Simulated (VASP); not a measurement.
BeSe2:

```
CELL_PARAMETERS angstrom
2.14399 -2.44666 0.00000
2.14399 2.44666 0.00000
0.00000 0.00000 6.03576
ATOMIC_POSITIONS crystal
Be 0.00000 0.00000 0.50000
Se 0.00000 0.00000 0.81888
Se 0.00000 0.00000 0.18112
```

The cell was generated, and may not be a known phase.

| Property | Result |
| --- | --- |
| Program | VASP 6.6.1 |
| Task | relaxation of cell and atoms |
| Functional | PBE |
| Potentials or basis | VASP PAW PBE potentials, release 64 (Be, Se) |
| Cutoff | 600 eV |
| k mesh | 6 × 6 × 3 |
| Occupations | gaussian, width 0.2 eV |
| Spin | no spin polarisation |

At the start: pressure 17.8 GPa; volume 21.11 Å³/atom.

Q: Where does the relaxation end?

A: Over 15 steps the energy falls by 855.3 meV/atom and the volume is 26.53 Å³/atom (+25.7 %); space group Cmmm (No. 65, to 0.1 Å) before and after.

The path:
```tsv
step	energy change (eV)	largest force (eV/Å)	pressure (GPa)	volume (Å³)
1	0.0000	1.8543	17.80	63.32
2	-1.2797	2.5306	-8.13	85.86
3	-1.6180	2.6887	-3.71	77.73
4	-2.2135	1.4305	-3.09	75.52
5	-2.4335	1.1681	4.47	71.28
6	-2.4930	0.1786	1.10	72.73
7	-2.4934	0.2521	1.33	72.62
8	-2.5097	0.6365	-1.07	74.39
9	-2.5263	0.2813	-0.17	73.66
10	-2.5354	0.1975	0.14	73.84
11	-2.5458	0.0099	0.89	74.21
12	-2.5464	0.0545	1.16	74.33
13	-2.5522	0.0049	0.83	75.32
14	-2.5610	0.1665	-0.04	78.33
15	-2.5658	0.0065	0.11	79.58
```

Final structure:
```
Be Se
1.0
     2.15649   -2.22094    0.00000
     2.15649    2.22094    0.00000
     0.00000    0.00000    8.30760
Be Se
1 2
Direct
  0.00000 0.00000 0.50000
  0.00000 0.00000 0.74306
  0.00000 0.00000 0.25694
```

Caveat: the volume moved by over 15 % at a fixed basis, so the end points are rough; this functional lacks dispersion, which binds layers or chains, so the pressure and a relaxed spacing across them are unreliable.

Timing: the PBE cell relaxation behind this (3 atoms in its input) took 2.7 min of wall time on one MPI rank of Intel Xeon 8481C. Launch command: `mpirun -np 1 vasp_std > vasp.out`. The host was shared, so the time is rough.
